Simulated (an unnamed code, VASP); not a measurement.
## Ir in VASP and in the unnamed code

Contents of INCAR:

```
SYSTEM = Ir
PREC = Accurate
ENCUT = 520
EDIFF = 1E-6
ISMEAR = 0
SIGMA = 0.1
LREAL = .FALSE.
LASPH = .TRUE.
NELM = 60
ALGO = Fast
ISIF = 2
LWAVE = .FALSE.
LCHARG = .TRUE.
GGA = PS
LELF = .TRUE.
LVHAR = .TRUE.
NBANDS = 30
```

File KPOINTS:

```
regular mesh
0
G
  15 15 1
  0 0 0
```

File POSCAR:

```
Ir
1.0
    2.7083818992      0.0000000000      0.0000000000
   -1.3541909496      2.3455275278      0.0000000000
    0.0000000000      0.0000000000     23.8455382420
Ir
5
Direct
    0.6666666667      0.3333333333      0.3145242487
    0.3333333333      0.6666666667      0.4072621243
    0.0000000000      0.0000000000      0.5000000000
    0.6666666667      0.3333333333      0.5927378757
    0.3333333333      0.6666666667      0.6854757513
```

Input for the unnamed code:

```yaml
crystal:
  lattice:
    - [2.7083818992, 0.0, 0.0]
    - [-1.3541909496, 2.3455275278, 0.0]
    - [0.0, 0.0, 23.845538242]
  atoms:
    - { symbol: Ir, position: [0.6666666667, 0.3333333333, 0.3145242487] }
    - { symbol: Ir, position: [0.3333333333, 0.6666666667, 0.4072621243] }
    - { symbol: Ir, position: [0.0, 0.0, 0.5] }
    - { symbol: Ir, position: [0.6666666667, 0.3333333333, 0.5927378757] }
    - { symbol: Ir, position: [0.3333333333, 0.6666666667, 0.6854757513] }
basis:
  ecutwfc: 420
kpoints:
  mp_grid: { grid: [15, 15, 1] }
hamiltonian:
  xc: pbesol
scf:
  occupations: { method: gaussian, width: 0.1 }
output:
  forces: true
  stress: true
  eigenvalues: true
```

Alike in both runs: task single point; functional PBEsol; k mesh 15 × 15 × 1; occupations gaussian, width 0.1 eV; no spin polarisation.

|  | VASP | unnamed code |
| --- | --- | --- |
| version | VASP 6.6.1 | unnamed code |
| potentials or method | VASP PAW PBE potentials, release 64 (Ir) | scalar-relativistic, plane waves, PAW |
| plane-wave cutoff (eV) | 520 | 420 |
| valence electrons in the cell | 45 | 85 |

The unnamed code gave:

| Quantity | Value |
| --- | --- |
| gap on the k mesh at the Fermi level (eV) | none |
| rms of the force components (eV/Å) | 0.240 |

Question: Estimate VASP's values.

Answer: gap on the k mesh at the Fermi level (eV): none; rms of the force components (eV/Å): 0.227.

VASP's potentials were made for PBE, not for PBEsol. Atom by atom the forces differ by 0.017 eV/Å (rms over components). A gap of «none» marks a metal or a gap that the smearing closes. VASP's potentials hold 45 valence electrons a cell and the unnamed code's 85, so a difference there can come from the potentials and not from the codes.

Spin-orbit coupling is off throughout.

Run times:

- unnamed code: 16 s of wall time on 1 thread of an Arm Neoverse V1, started by `dft run input.yaml --threads 1 --pin off --max-ram 2560MiB --backend cpu --events-out ev --progress --plain --runs-dir out`.

Each time is that of a single run on a shared host, so it is rough. A run may also have computed things that aren't shown. The unnamed code was a development build.
